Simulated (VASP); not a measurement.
Ti: elastic constants with PBEsol

The system is Ti.

```xyz
1
Lattice="-1.6410 1.6410 1.6410 1.6410 -1.6410 1.6410 1.6410 1.6410 -1.6410" Properties=species:S:1:pos:R:3 pbc="T T T"
Ti    0.0000    0.0000    0.0000
```

- Program: VASP 6.6.1
- Task: elastic constants
- Functional: PBEsol
- Potentials or basis: VASP PAW PBE potentials, release 64 (Ti_sv)
- Cutoff: 600 eV
- k mesh: 10 × 10 × 10
- Occupations: fermi-dirac, width 0.05 eV
- Spin: no spin polarisation
- Dipole correction: no
- Ions in elastic constants: relaxed
- Further INCAR settings: ALGO = Normal; EDIFF = 1e-08; IBRION = 6; POTIM = 0.015; NSW = 1; ISIF = 3

The elastic constants C11, C12, C44 are 67, 97, 36 GPa. The voigt bulk modulus is 87 GPa.

Elastic tensor in Voigt notation (GPa, in the Cartesian axes of the cell as first typed):
```
67 97 97  0  0  0
97 67 97  0  0  0
97 97 67  0  0  0
 0  0  0 36  0  0
 0  0  0  0 36  0
 0  0  0  0  0 36
```

Clamped-ion elastic tensor (GPa):
```
67 97 97  0  0  0
97 67 97  0  0  0
97 97 67  0  0  0
 0  0  0 36  0  0
 0  0  0  0 36  0
 0  0  0  0  0 36
```

It took 2.4 min on 1 thread of Intel(R) Xeon(R) 6975P-C (Granite Rapids) (shared host), peak memory 0.24 GiB.

Pressure term: the cell is under a tension of 6.9 GPa (a pressure of −6.9 GPa), the mean of the first three numbers on the first "in kB" line of OUTCAR. With IBRION = 6, VASP's tables follow a convention in which the nine constants of the upper-left block (C11, C12, …, C33) lack the cell's pressure, while stability, moduli and sound speeds follow from the slopes of stress against strain, which include it. So 6.9 GPa was taken from those nine, and the others, such as C44, are unchanged. That makes C11 67 GPa in place of 74, and the Voigt bulk modulus 87 GPa in place of 94.

Caveat: the cell is under stress, which shifts elastic constants; the elastic tensor has a negative eigenvalue, so either the cell is unstable as it stands or the mesh is too thin; the PAW data sets were made with another functional, which shifts forces and pressure a little.
